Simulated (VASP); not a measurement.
Input of a VASP 6.6.1 run:

Contents of POSCAR:

```
CsH
1.0
    0.0000000000      3.3155200000      2.9329600000
    3.3155200000      0.0000000000      2.9329600000
    3.3155200000      3.3155200000      0.0000000000
Cs H
1 1
Direct
    0.0000000000      0.0000000000      0.0000000000
    0.5000000000      0.5000000000      0.5000000000
```

File INCAR.step1:

```
SYSTEM = CsH
PREC = Accurate
ENCUT = 520
ISMEAR = 0
SIGMA = 0.05
LREAL = .False.
LASPH = .True.
NELM = 60
NBANDS = 12
GGA = PE
ALGO = Normal
EDIFF = 1E-4
LWAVE = .True.
LCHARG = .False.
```

INCAR.step2

```
SYSTEM = CsH
PREC = Accurate
ENCUT = 520
EDIFF = 1E-6
ISMEAR = 0
SIGMA = 0.05
LREAL = .False.
LASPH = .True.
NELM = 60
ALGO = Normal
ISIF = 2
LWAVE = .False.
LCHARG = .True.
METAGGA = R2SCAN
LMIXTAU = .True.
LELF = .True.
LVHAR = .True.
NBANDS = 12
ISTART = 1
```

KPOINTS

```
regular mesh
0
Gamma
  6 6 6
  0 0 0
```

Potentials or basis: VASP PAW PBE potentials, release 64 (Cs_sv, H).

Launch:

```sh
$ cat potpaw_PBE.64/Cs_sv/POTCAR potpaw_PBE.64/H/POTCAR > POTCAR
$ cp INCAR.step1 INCAR
$ mpirun -np 1 vasp_std > vasp.out
$ cp INCAR.step2 INCAR
$ mpirun -np 1 vasp_std > vasp.out
```

Task: Estimate the pressure.

Result: 0.5 GPa.

Task: Predict the band gap on the k mesh.

Result: 2.57 eV.

Stress tensor (GPa, compression positive):
```
-0.67  0.00  0.00
 0.00 -0.67  0.00
 0.00  0.00  2.87
```

Caveat: the cell differs from its parent crystal (strain +0.040 along x and y, -0.080 along z); the PAW data sets were made with another functional, which shifts forces and pressure a little; spin-orbit coupling is left out, which moves the levels of the heavy elements. A k mesh can miss the band edges.

The r2SCAN single point behind this (2 atoms in its input) took 83 s of wall time on one MPI rank of Intel Xeon 8481C. The host was shared, so the time is rough.
